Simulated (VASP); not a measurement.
Set up this calculation in VASP 6.6.1, as the native input.

| Item | Value |
| --- | --- |
| Task | single point |
| Functional | RPBE |
| Potentials or basis | VASP PAW PBE potentials, release 64 (Re) |
| Cutoff | 520 eV |
| k mesh | 21 × 21 × 12 |
| Occupations | fermi-dirac, width 0.1 eV |
| Spin | no spin polarisation |
| Dipole correction | no |
| Further INCAR settings | ALGO = Normal; EDIFF = 1e-06; NBANDS = 14 |

The structure of Re lies in POSCAR:

```
Re
1.0
    2.7863887264      0.0000000000      0.0000000000
   -1.3931943632      2.4130834219      0.0000000000
    0.0000000000      0.0000000000      4.4957098969
Re
2
Direct
    0.3333333333      0.6666666667      0.2500000000
    0.6666666667      0.3333333333      0.7500000000
```

These files were run (other wordings do the same):

INCAR

```
PREC = Accurate ; ENCUT = 520
EDIFF = 1E-6 ; ISMEAR = -1
SIGMA = 0.1 ; LREAL = False
LASPH = True ; NELM = 100
ALGO = Normal ; ISIF = 2
LWAVE = False ; LCHARG = True
GGA = RP ; LELF = True
LVHAR = True ; NBANDS = 14
```

KPOINTS

```
regular mesh
0
Gamma
  21 21 12
```

Potentials or basis: VASP PAW PBE potentials, release 64 (Re).

Launch:

```sh
$ cat potpaw_PBE.64/Re/POTCAR > POTCAR
$ mpirun -np 1 vasp_std > vasp.out
```

It gave:

```yaml
Pressure: -0.7 GPa
Band_gap_on_the_k_mesh: zero (bands 7 and 8 overlap by 3.08 eV)
```

Caveat: the PAW data sets were made with another functional, which shifts forces and pressure a little; spin-orbit coupling is left out, which moves the levels of the heavy elements.

Wall time 3.6 min on 1 thread of AMD EPYC 7R13, with other jobs on the host, peak memory 0.26 GiB.
